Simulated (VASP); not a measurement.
Wanted: the native input for a VASP 6.6.1 run.

```
Task                   : single point
Functional             : PBEsol
Potentials or basis    : VASP PAW PBE potentials, release 64 (Ba_sv, Sr_sv, Ti_sv, O)
Cutoff                 : 520 eV
k mesh                 : 8 × 8 × 2
Occupations            : gaussian, width 0.02 eV
Spin                   : no spin polarisation
Dipole correction      : no
Further INCAR settings : LREAL = Auto; ALGO = Normal; EDIFF = 1e-06; NBANDS = 96
```

The structure of BaSr3Ti4O12 lies in POSCAR:

```
BaSr3Ti4O12
1.0
    3.9113759658      0.0000000000      0.0000000000
    0.0000000000      3.9113759658      0.0000000000
    0.0000000000      0.0000000000     15.6437278147
Ba Sr Ti O
1 3 4 12
Direct
    0.0000000000      0.0000000000      0.0000000000
    0.0000000000      0.0000000000      0.2521821664
    0.0000000000      0.0000000000      0.5000000000
    0.0000000000      0.0000000000      0.7478178336
    0.5000000000      0.5000000000      0.1283634356
    0.5000000000      0.5000000000      0.3760440759
    0.5000000000      0.5000000000      0.6239559241
    0.5000000000      0.5000000000      0.8716365644
    0.0000000000      0.5000000000      0.1299412309
    0.0000000000      0.5000000000      0.3760898000
    0.0000000000      0.5000000000      0.6239102000
    0.0000000000      0.5000000000      0.8700587691
    0.5000000000      0.5000000000      0.0000000000
    0.5000000000      0.5000000000      0.2519959383
    0.5000000000      0.5000000000      0.5000000000
    0.5000000000      0.5000000000      0.7480040617
    0.5000000000      0.0000000000      0.1299412309
    0.5000000000      0.0000000000      0.3760898000
    0.5000000000      0.0000000000      0.6239102000
    0.5000000000      0.0000000000      0.8700587691
```

One way to write it, as run:

INCAR

```
PREC = Accurate ; ENCUT = 520
EDIFF = 1E-6 ; ISMEAR = 0
SIGMA = 0.02 ; LREAL = Auto
LASPH = True ; NELM = 100
ALGO = Normal ; ISIF = 2
LWAVE = False ; LCHARG = False
GGA = PS ; NBANDS = 96
```

KPOINTS

```
Automatic mesh
0
Gamma
  8 8 2
```

Potentials or basis: VASP PAW PBE potentials, release 64 (Ba_sv, Sr_sv, Ti_sv, O).

Launch:

```bash
$ cat potpaw_PBE.64/Ba_sv/POTCAR potpaw_PBE.64/Sr_sv/POTCAR potpaw_PBE.64/Ti_sv/POTCAR potpaw_PBE.64/O/POTCAR > POTCAR
$ mpirun -np 1 vasp_std > vasp.out
```

It gave:

The pressure is 1.0 GPa and the largest force is 0.046 eV/Å. The band gap on the k mesh is 1.79 eV (least direct gap 2.07 eV).

Caveat: the PAW data sets were made with another functional, which shifts forces and pressure a little; spin-orbit coupling is left out, which moves the levels of the heavy elements.

It took 21 min on 1 thread of Intel(R) Xeon(R) Platinum 8488C (Sapphire Rapids) (shared host), peak memory 0.58 GiB.
